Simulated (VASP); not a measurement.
# Co (P6_3/mmc) in VASP: further runs, part 2 of 2

VASP 6.6.1. Earlier steps stand in the parts before.

### Step 4. Single point, PBE

This run uses another cell than the first one, of 10.37 Å³/atom, 1.087 times its volume.

INCAR reads:

```
PREC = Accurate
ENCUT = 520
EDIFF = 1E-6
ISMEAR = -1
SIGMA = 0.1
LREAL = F
LASPH = T
NELM = 100
ALGO = Normal
ISIF = 2
LWAVE = F
LCHARG = T
GGA = PE
LELF = T
LVHAR = T
NBANDS = 16
```

KPOINTS reads:

```
Automatic mesh
0
Gamma
  24 24 13
```

POSCAR reads:

```
Co
1.0
    2.4583938885      0.0000000000      0.0000000000
   -1.2291969442      2.1290315600      0.0000000000
    0.0000000000      0.0000000000      3.9606905031
Co
2
Direct
    0.3333333333      0.6666666667      0.2500000000
    0.6666666667      0.3333333333      0.7500000000
```

Potentials or basis: VASP PAW PBE potentials, release 64 (Co).

The run is started by

```
> cat potpaw_PBE.64/Co/POTCAR > POTCAR
> mpirun -np 1 vasp_std > vasp.out
```

OUTCAR:

```text
PREC = Accurate
   ENCUT = 520
   EDIFF = 1E-6
   ISMEAR = -1
   LREAL = F
   LASPH = T
   NELM = 100
   ISIF = 2
   GGA = PE

 ion  position               nearest neighbor table
   1  0.333  0.667  0.250-   2 2.44   2 2.44   2 2.44   2 2.44   2 2.44   2 2.44
   2  0.667  0.333  0.750-   1 2.44   1 2.44   1 2.44   1 2.44   1 2.44   1 2.44

  LATTYP: Found a hexagonal cell.
 ALAT       =     2.4583938885
 C/A-ratio  =     1.6110886549

  Lattice vectors:

 A1 = (   2.4583938885,   0.0000000000,   0.0000000000)
 A2 = (  -1.2291969442,   2.1290315600,   0.0000000000)
 A3 = (   0.0000000000,   0.0000000000,   3.9606905031)

Analysis of symmetry for initial positions (statically):
=====================================================================
 Subroutine PRICEL returns:
 Original cell was already a primitive cell.

 Routine SETGRP: Setting up the symmetry group for a
 hexagonal supercell.

 Subroutine GETGRP returns: Found 24 space group operations
 (whereof 12 operations were pure point group operations)
 out of a pool of 24 trial point group operations.

The static configuration has the point symmetry D_3d.
 The point group associated with its full space group is D_6h.

Analysis of symmetry for dynamics (positions and initial velocities):
=====================================================================
 Subroutine PRICEL returns:
 Original cell was already a primitive cell.

 Routine SETGRP: Setting up the symmetry group for a
 hexagonal supercell.

 Subroutine GETGRP returns: Found 24 space group operations
 (whereof 12 operations were pure point group operations)
 out of a pool of 24 trial point group operations.

The dynamic configuration has the point symmetry D_3d.
 The point group associated with its full space group is D_6h.

[... 106 lines left out ...]
   POTIM  = 0.5000    time-step for ionic-motion
   TEBEG  =    0.0;   TEEND  =   0.0 temperature during run
   PSTRESS=    0.0 pullay stress
   NELECT =      18.0000    total number of electrons
   NUPDOWN=      -1.0000    fix difference up-down
   EMIN   =  10.00;   EMAX   =-10.00  energy-range for DOS
   EFERMI =   0.00;   METHOD = LEGACY
   ISMEAR =    -1;   SIGMA  =   0.10  broadening in eV -4-tet -1-fermi 0-gaus
   EFERMI_NEDOS =   21; number of points for ismear=-14 and -15
   IALGO  =     38    algorithm
   IMIX   =      4    mixing-type and parameters
     AMIX     =   0.40;   BMIX     =  1.00
     AMIX_MAG =   1.60;   BMIX_MAG =  1.00
  volume/ion in A,a.u.               =      10.37        69.95
  Fermi-wavevector in a.u.,A,eV,Ry     =   1.561820  2.951411 33.188421  2.439280
  Thomas-Fermi vector in A             =   2.664829
   LORBIT       =      0    0 simple, 1 ext, 2 COOP (PROOUT), +10 PAW based schemes
   GGA     = PE    functional components
   LHFCALC =     F    Hartree Fock is set to
   AEXX    =    0.0000 exact exchange contribution
   IVDW    =     0    specifies the selected vdW correction
   LEPSILON=     F    determine dielectric tensor
   LRPA    =     F    only Hartree local field effects (RPA)
 non-spin polarized calculation
  energy-cutoff  :      520.00
  volume of cell :       20.73
 maximum number of plane-waves:       578
   NGX =  9   NGY =  9   NGZ = 15

 number of electron      17.9999975 magnetization

 Free energy of the ion-electron system (eV)
  ---------------------------------------------------
  ext. energy  EPLUGINS =         0.00000000
  ---------------------------------------------------
  free energy    TOTEN  =       -13.73049948 eV

  energy without entropy =      -13.55032471  energy(sigma->0) =      -13.64041209

 E-fermi :  10.8536     XC(G=0): -13.6921

 val. band max:       10.8535652632   @ k =   0.1667   0.0833   0.3846
 cond. band min:      10.8554059193   @ k =   0.2917   0.2083   0.1538
 fundamental gap:      0.0018406561
 Fermi energy:        10.8536192800

 k-point     1 :       0.0000    0.0000    0.0000
  band No.  band energies     occupation
      1       1.7300      2.00000
      2       5.9919      2.00000
      3       8.9612      2.00000
      4       8.9824      2.00000
      5       8.9824      2.00000
      6       9.3472      2.00000
[... 433 lines left out ...]
      3       6.8050      2.00000
      4       8.5676      2.00000
      5       8.7764      2.00000
      6       9.0004      2.00000
[... 8 lines left out ...]
     15      24.4689      0.00000
     16      25.4903      0.00000

 [... further k-points ...]
[... 5 lines left out ...]
  --------------------------------------------------------------------------------------
  -------------------------------------------------------------------------------------
  Total       -0.0648698     -0.0648698     -0.0772881     -0.0000000      0.0000000      0.0000000
  in kB       -5.0135893     -5.0135893     -5.9733571     -0.0000000      0.0000000      0.0000000
  external PRESSURE =      -5.3335119 kB  Pullay stress =       0.0000000 kB

 VOLUME and BASIS-vectors are now :
 -----------------------------------------------------------------------------
  energy-cutoff  :      520.00
  volume of cell :       20.73
      direct lattice vectors                 reciprocal lattice vectors
     2.458393888  0.000000000  0.000000000     0.406769641  0.234848562  0.000000000
    -1.229196944  2.129031560  0.000000000     0.000000000  0.469697124  0.000000000
     0.000000000  0.000000000  3.960690503     0.000000000  0.000000000  0.252481228

 POSITION                                       TOTAL-FORCE (eV/Angst)
 -----------------------------------------------------------------------------------
     -0.00000      1.41935      0.99017         0.000000     -0.000000      0.000000
      1.22920      0.70968      2.97052         0.000000      0.000000      0.000000
 -----------------------------------------------------------------------------------
    total drift:                               -0.000000     -0.000000     -0.000000

  FREE ENERGIE OF THE ION-ELECTRON SYSTEM (eV)
  ---------------------------------------------------
  free  energy   TOTEN  =       -13.7304994770 eV

  energy  without entropy=      -13.5503247052  energy(sigma->0) =      -13.64041209
```

It took 40 s on 1 thread of Intel Xeon 6975P-C (Granite Rapids), shared host; peak memory 0.23 GiB.

What came out:

- Free energy: -13.7305 eV
- Pressure: -0.5 GPa
- Band gap on the k mesh: zero (band 9 reaches 11.23 eV, above the bottom of band 10 at 9.70 eV)

Caveat: the run has no spin polarisation. Spin polarisation is off, so any magnetic state and its effect on volume and gap are missing.

### Step 5. Single point, PBE

This run uses another cell than the first one, of 10.37 Å³/atom, 1.087 times its volume.

INCAR reads:

```
SYSTEM = Co
PREC     = Accurate       ! precision mode
ENCUT    = 520            ! plane-wave cutoff, eV
EDIFF    = 1E-6           ! SCF threshold, eV
ISMEAR   = -1             ! smearing method
SIGMA    = 0.1            ! smearing width, eV
LREAL    = .FALSE.        ! projectors in reciprocal space
LASPH    = .TRUE.         ! aspherical terms in the spheres
NELM     = 60             ! most SCF steps
ALGO     = Normal         ! electronic algorithm
ISIF     = 2              ! what is computed and relaxed
LWAVE    = .FALSE.        ! write WAVECAR
LCHARG   = .FALSE.        ! write CHGCAR
GGA      = PE             ! functional
NBANDS   = 16             ! bands
```

KPOINTS reads:

```
regular mesh
0
G
  24 24 13
  0 0 0
```

POSCAR is that of step 4.

The run is started by

```
> cat potpaw_PBE.64/Co/POTCAR > POTCAR
> mpirun -np 1 vasp_std > vasp.out
```

Run time: 40 s. Hardware: 1 thread of Intel Xeon 6975P-C (Granite Rapids), shared host; peak memory 0.22 GiB.

It converged, with:

| Item | Value |
| --- | --- |
| Free energy | -13.7305 eV |
| Pressure | -0.5 GPa |
| Band gap on the k mesh | zero (band 9 reaches 11.23 eV, above the bottom of band 10 at 9.70 eV) |

Stress tensor (GPa, compression positive):
```
-0.50  0.00  0.00
 0.00 -0.50  0.00
 0.00  0.00 -0.60
```

Levels at points of the mesh, in eV from the Fermi level:
```
           k point  band 5  band 6  band 7  band 8  band 9  band 10  band 11  band 12  band 13  band 14
(0.00, 0.00, 0.00)   -1.87   -1.51   -1.51   -1.13   -1.13    -0.03     0.11     0.11     7.31    22.25
(0.50, 0.00, 0.00)   -2.07   -1.85   -1.46    0.25    0.38     0.43     1.98     4.01    10.31    11.02
```

Caveat: the run has no spin polarisation. Spin polarisation is off, so any magnetic state and its effect on volume and gap are missing.

### Step 6. Summary

| cell | gap on the mesh (eV) | pressure (GPa) |
| --- | --- | --- |
| a = 2.391, b = 2.391, c = 3.852 Å, angles 90.0, 90.0, 120.0°, 2 atoms | none | 24.4 |
| a = 2.425, b = 2.425, c = 3.907 Å, angles 90.0, 90.0, 120.0°, 2 atoms | none | 10.5 |
| a = 2.458, b = 2.458, c = 3.961 Å, angles 90.0, 90.0, 120.0°, 2 atoms | none | -0.5 |

Alike in all rows: task single point; level PBE; potentials or basis VASP PAW PBE potentials, release 64 (Co); no spin polarisation; k mesh 24 × 24 × 13; cutoff (eV) 520; smearing fermi-dirac 0.1 eV.

Caveats: the run has no spin polarisation.

Absolute energies hang on the potentials; compare differences alone.
